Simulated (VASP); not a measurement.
Here is a VASP 6.6.1 calculation.

INCAR

```
SYSTEM = InP
  PREC = Accurate
  ENCUT = 500
  EDIFF = 1E-6
  ISMEAR = 0
  SIGMA = 0.01
  LREAL = .False.
  LASPH = .True.
  NELM = 120
  ALGO = Normal
  ISIF = 2
  LWAVE = .False.
  LCHARG = .False.
  GGA = PS
  NBANDS = 16
  GGA_COMPAT = .False.
```

KPOINTS

```
Automatic mesh
0
Gamma
  4 4 4
  0 0 0
```

Contents of POSCAR:

```
InP
1.0
   -0.0247820923      2.9437979094      2.9685800016
    2.9437979094     -0.0247820923      2.9685800016
    2.9190158171      2.9190158171      0.0000000000
In P
1 1
Direct
   -0.0013599379     -0.0013599379      0.0013599379
    0.2513599379      0.2513599379      0.2486400621
```

Potentials or basis: VASP PAW PBE potentials, release 64 (In_d, P).

Launch:

```bash
$ cat potpaw_PBE.64/In_d/POTCAR potpaw_PBE.64/P/POTCAR > POTCAR
$ mpirun -np 1 vasp_std > vasp.out
```

(1) Predict the pressure.

(2) Predict the band gap on the k mesh.

(3) What does it give for the largest force?

## Answers

(1) -0.7 GPa.

(2) 0.41 eV, direct.

(3) 0.004 eV/Å.

Caveat: the k points lie up to 0.46 Å⁻¹ apart; the PAW data sets were made with another functional, which shifts forces and pressure a little; spin-orbit coupling is left out, which moves the levels of the heavy elements.

Cost: the PBEsol single point behind this (2 atoms in its input) needed 12 s on one MPI rank of AMD EPYC 7R43 (Zen 3). The host was shared with other jobs.
